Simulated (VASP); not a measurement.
Runs of VASP 6.6.1 on Cr. The structure is that of space group P6/mmm (No. 191), or close to it. The cells are those of the table. This isn't the form of Cr at room conditions, which is bcc.

```csv
cell,k mesh,gap on the mesh (eV),pressure (GPa)
"a = 4.152, b = 4.152, c = 2.230 Å, angles 90.0, 90.0, 120.0°, 3 atoms",10 × 10 × 16,none,(a)
"a = 4.311, b = 4.311, c = 2.316 Å, angles 90.0, 90.0, 120.0°, 3 atoms",10 × 10 × 16,none,-24.5
"a = 4.152, b = 4.152, c = 2.230 Å, angles 90.0, 90.0, 120.0°, 3 atoms",9 × 9 × 13,none,0.3
"a = 4.095, b = 4.095, c = 2.200 Å, angles 90.0, 90.0, 120.0°, 3 atoms",10 × 10 × 16,none,12.6
"a = 4.206, b = 4.206, c = 2.259 Å, angles 90.0, 90.0, 120.0°, 3 atoms",10 × 10 × 16,none,-9.8
"a = 3.978, b = 3.978, c = 2.137 Å, angles 90.0, 90.0, 120.0°, 3 atoms",10 × 10 × 16,none,46.6
"a = 4.038, b = 4.038, c = 2.169 Å, angles 90.0, 90.0, 120.0°, 3 atoms",10 × 10 × 16,none,(b)
"a = 4.152, b = 4.152, c = 2.230 Å, angles 90.0, 90.0, 120.0°, 3 atoms",12 × 12 × 18,none,0.3
```

Alike in all rows: task single point; level LDA; potentials or basis VASP PAW LDA potentials, release 64 (Cr_pv); no spin polarisation; cutoff (eV) 520; smearing fermi-dirac 0.1 eV.

Q: Fill in the values left out.

A: (a) 0.1; (b) 27.9.

Caveats: the run has no spin polarisation; the cell stands under pressure (at least some runs); the cell stands under tension (at least some runs).

A gap of «none» marks levels without a gap at the run's occupations.

Cost: 8 timed runs behind this (LDA single point; inputs of 3 atoms) needed 63 s to 3 min of wall time each (median 1.9 min), on one MPI rank of AMD EPYC 7R43 (Zen 3). Launch command: `mpirun -np 1 vasp_std > vasp.out`. The hosts were shared with other jobs, which can slow a run.
